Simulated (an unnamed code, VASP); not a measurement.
**One calculation of InAs, two programs**

```
CELL_PARAMETERS angstrom
0.01883 3.02451 3.00568
3.02451 0.01883 3.00568
3.04334 3.04334 0.00000
ATOMIC_POSITIONS crystal
In 0.00107 0.00107 0.99893
As 0.24893 0.24893 0.25107
```

Change from the starting cell: strained cell.

Alike in both runs: functional LDA; k mesh 10 × 10 × 10; occupations gaussian, width 0.1 eV; no spin polarisation.

The unnamed code relaxed the structure, and its values are those at the end. VASP's run is a single point on that final structure, the one shown.

|  | VASP | unnamed code |
| --- | --- | --- |
| version | VASP 6.6.1 | unnamed code |
| potentials or method | VASP PAW LDA potentials, release 64 (In_d, As), cutoff 500 eV | scalar-relativistic, plane waves, PAW |
| valence electrons in the cell | 18 | 28 |

VASP gave:

```
gap on the k mesh at the Fermi level (eV) : none
pressure (GPa)                            : -0.2
```

**Question.** Which values does the unnamed code return?

**Answer.** gap on the k mesh at the Fermi level (eV): none; pressure (GPa): -0.3.

LDA's correlation is that of Perdew and Zunger in VASP and of Perdew and Wang (1992) in the unnamed code. A gap of «none» marks a metal or a gap that the smearing closes. VASP's potentials hold 18 valence electrons a cell and the unnamed code's 28, so a difference there can come from the potentials and not from the codes. The unnamed code's warnings: stress scf threshold loose.

Time and hardware:

- unnamed code: 8.9 s of wall time on 4 threads of an Intel Xeon Platinum 8488C (Sapphire Rapids), started by `dft run input.yaml --threads 4 --pin off --max-ram 8192MiB --backend cpu --events-out ev --progress --plain --runs-dir out`.

Each run was timed once on a shared host, so it is rough. The unnamed code's time covers its whole relaxation, of 4 steps. The unnamed code was a development build. These times show the scale of the cost.
